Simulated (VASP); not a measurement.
Here is a VASP 6.6.1 calculation.

INCAR

```
PREC = Accurate
ENCUT = 520
EDIFF = 1E-6
ISMEAR = 0
SIGMA = 0.05
LREAL = False
LASPH = True
NELM = 80
ALGO = Normal
ISIF = 2
LWAVE = False
LCHARG = True
GGA = PS
IVDW = 12
LELF = True
LVHAR = True
NBANDS = 20
```

The input KPOINTS:

```
Automatic mesh
0
Gamma
  12 12 12
```

POSCAR

```
WS2
1.0
    1.5837000000      0.9143496213      6.6839666667
   -1.5837000000      0.9143496213      6.6839666667
    0.0000000000     -1.8286992426      6.6839666667
W S
1 2
Direct
    0.9993605138      0.9993605138      0.9993605138
    0.7554704513      0.7554704513      0.7554704513
    0.5764690349      0.5764690349      0.5764690349
```

Potentials or basis: VASP PAW PBE potentials, release 64 (W_sv, S).

Command:

```bash
$ cat potpaw_PBE.64/W_sv/POTCAR potpaw_PBE.64/S/POTCAR > POTCAR
$ mpirun -np 1 vasp_std > vasp.out
```

Problem. Predict the dispersion energy per atom.

Solution. -0.351 eV.

Problem. Predict the largest force.

Solution. 3.432 eV/Å.

Problem. Predict the band gap on the k mesh.

Solution. 0.87 eV (least direct gap 1.59 eV).

Problem. Estimate the pressure.

Solution. -22.2 GPa.

Forces in eV/Å, atoms in the order of the input:
```
W    0.000  0.000 -0.004
S    0.000  0.000 -3.428
S    0.000  0.000  3.432
```

Caveat: the stress differs along the axes, from -37 to -15 GPa; the PAW data sets were made with another functional, which shifts forces and pressure a little; spin-orbit coupling is left out, which moves the levels of the heavy elements. A k mesh can miss the band edges.

Timing: the PBEsol+D3(BJ) single point behind this (3 atoms in its input) took 18 min on one MPI rank of Intel Xeon Platinum 8259CL (Skylake/Cascade Lake). The host was shared with other jobs, which can slow a run.
